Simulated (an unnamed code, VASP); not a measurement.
LuBe3: VASP beside the unnamed code

The input INCAR:

```
PREC = Accurate ; ENCUT = 600
EDIFF = 1E-6 ; ISMEAR = 0
SIGMA = 0.1 ; LREAL = False
LASPH = True ; NELM = 100
ALGO = Normal ; ISIF = 3
LWAVE = False ; LCHARG = False
GGA = PE ; IBRION = 2
NSW = 90 ; EDIFFG = -0.04
```

KPOINTS

```
regular mesh
0
Gamma
  6 6 6
```

File POSCAR:

```
LuBe3
1.0
    3.5470869600      0.0000000000      0.0000000000
    0.0000000000      3.5470869600      0.0000000000
    0.0000000000      0.0000000000      3.5470869600
Lu Be
1 3
Direct
    0.0000000000      0.0000000000      0.0000000000
    0.0000000000      0.5000000000      0.5000000000
    0.5000000000      0.0000000000      0.5000000000
    0.5000000000      0.5000000000      0.0000000000
```

Input for the unnamed code:

```yaml
crystal:
  lattice:
    - [3.54708696, 0.0, 0.0]
    - [0.0, 3.54708696, 0.0]
    - [0.0, 0.0, 3.54708696]
  atoms:
    - { symbol: Lu, position: [0.0, 0.0, 0.0] }
    - { symbol: Be, position: [0.0, 0.5, 0.5] }
    - { symbol: Be, position: [0.5, 0.0, 0.5] }
    - { symbol: Be, position: [0.5, 0.5, 0.0] }
basis:
  ecutwfc: 420
kpoints:
  mp_grid: { grid: [6, 6, 6] }
hamiltonian:
  xc: pbe
scf:
  occupations: { method: gaussian, width: 0.1 }
  lower_state_search: "off"
output:
  forces: true
  stress: true
  eigenvalues: true
relax:
  adjacent_minimum: "off"
  f_tol: 0.04
  max_steps: 70
  cell: { stress_tol: 0.4 }
```

Change from the starting cell: species swapped into the YPd3 type (Pm-3m, No. 221).

Alike in both runs: task relaxation of cell and atoms; functional PBE; k mesh 6 × 6 × 6; occupations gaussian, width 0.1 eV; no spin polarisation.

```csv
,VASP,unnamed code
version,VASP 6.6.1,unnamed code
potentials or method,"VASP PAW PBE potentials, release 64 (Lu, Be)","scalar-relativistic, plane waves, PAW"
plane-wave cutoff (eV),600,420
valence electrons in the cell,31,31
```

|  | VASP | unnamed code | unnamed code less VASP |
| --- | --- | --- | --- |
| gap on the k mesh at the Fermi level, each at its own relaxed structure (eV) | none | none | - |
| relaxed volume (Å³/atom) | 14.11 | 14.16 | +0.052 |
| relaxed length of the cell vector where the two differ most in proportion (Å) | 3.836 | 3.841 | +0.0047 |

A gap of «none» marks a metal or a gap that the smearing closes.

Neither program's run includes spin-orbit coupling. Noted on VASP's run: the volume moved by over 15 %.

How long it took:

- unnamed code: 7.2 s of wall time on 1 thread of an Arm Neoverse V2, started by `dft run input.yaml --threads 1 --pin off --max-ram 2560MiB --backend cpu --events-out ev --progress --plain --runs-dir out`.

Each run was timed once on a host shared with other jobs, which can slow it. The unnamed code's time covers its whole relaxation, of 5 steps. The unnamed code was a development build. These times show the scale of the cost.
